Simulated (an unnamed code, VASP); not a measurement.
## LiAlF4 in VASP and in the unnamed code

```
Li Al F
1.0
     5.50240    0.00000    0.00000
     0.00000    5.50240    0.00000
     0.00000    0.00000    9.38194
Li Al F
2 2 8
Direct
  0.00000 0.50000 0.00000
  0.50000 0.00000 0.50000
  0.00000 0.00000 0.25000
  0.00000 0.00000 0.75000
  0.00000 0.25187 0.14586
  0.00000 0.74813 0.14586
  0.00000 0.25187 0.85413
  0.00000 0.74813 0.85413
  0.25187 0.00000 0.35413
  0.74813 0.00000 0.35413
  0.25187 0.00000 0.64587
  0.74813 0.00000 0.64587
```

Alike in both runs: task single point; functional PBE; k mesh 4 × 4 × 2; occupations gaussian, width 0.1 eV; no spin polarisation.

|  | VASP | unnamed code |
| --- | --- | --- |
| version | VASP 6.6.1 | unnamed code |
| potentials or method | VASP PAW PBE potentials, release 64 (Li_sv, Al, F_h) | scalar-relativistic, plane waves, PAW |
| plane-wave cutoff (eV) | 1350 | 420 |
| valence electrons in the cell | 68 | 68 |

VASP gave:

* gap on the k mesh at the Fermi level (eV): 6.66
* least direct gap on the mesh (eV): 6.67
* pressure (GPa): -0.2
* rms of the force components (eV/Å): 0.017

Which values does the unnamed code return?

gap on the k mesh at the Fermi level (eV): 6.66; least direct gap on the mesh (eV): 6.67; pressure (GPa): 0.0; rms of the force components (eV/Å): 0.000.

Atom by atom the forces differ by 0.017 eV/Å (rms over components).

Run times:

- unnamed code: 2.2 s of wall time on 4 threads of an Arm Neoverse V1, started by `dft run input.yaml --threads 4 --pin off --max-ram 8192MiB --backend cpu --events-out ev --progress --plain --runs-dir out`.

Each run was timed once on a host shared with other jobs, which can slow it. A time includes anything else that the run computed. The unnamed code was a development build. These times show the scale of the cost.
